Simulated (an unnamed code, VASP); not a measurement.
Two plane-wave programs on NaI

```
Na I
1.0
     4.04054    0.08707    0.00000
     0.08707    4.04054    0.00000
     0.00000    0.00000    4.04054
Na I
1 1
Direct
  0.00000 0.00000 0.00000
  0.50000 0.50000 0.50000
```

Change from the starting cell: shear_xy strain +4.3%.

Alike in both runs: task single point; functional PBE; k mesh 6 × 6 × 6; occupations fermi-dirac, width 0.02 eV; no spin polarisation.

|  | VASP | unnamed code |
| --- | --- | --- |
| version | VASP 6.6.1 | unnamed code |
| potentials or method | VASP PAW PBE potentials, release 64 (Na_pv, I) | plane waves, PAW |
| plane-wave cutoff (eV) | 520 | 420 |
| valence electrons in the cell | 14 | 26 |

|  | VASP | unnamed code | unnamed code less VASP |
| --- | --- | --- | --- |
| gap on the k mesh at the Fermi level (eV) | 2.31 | 2.31 | +0.003 |
| pressure (GPa) | 0.3 | 0.3 | -0.01 |
| traceless stress, the component that is largest in VASP (GPa) | 0.13 | 0.13 | +0.001 |

VASP's potentials hold 14 valence electrons a cell and the unnamed code's 26, so a difference there can come from the potentials and not from the codes.

Neither program's run includes spin-orbit coupling.

Time and hardware:

- unnamed code: 5.1 s of wall time on 4 threads of an Arm Neoverse N1, started by `dft run input.yaml --threads 4 --pin off --max-ram 3686MiB --backend cpu --events-out ev --progress --plain --runs-dir out`.

Each run was timed once on a host shared with other jobs, which can slow it. A run may also have computed things that aren't shown. The unnamed code was a development build.
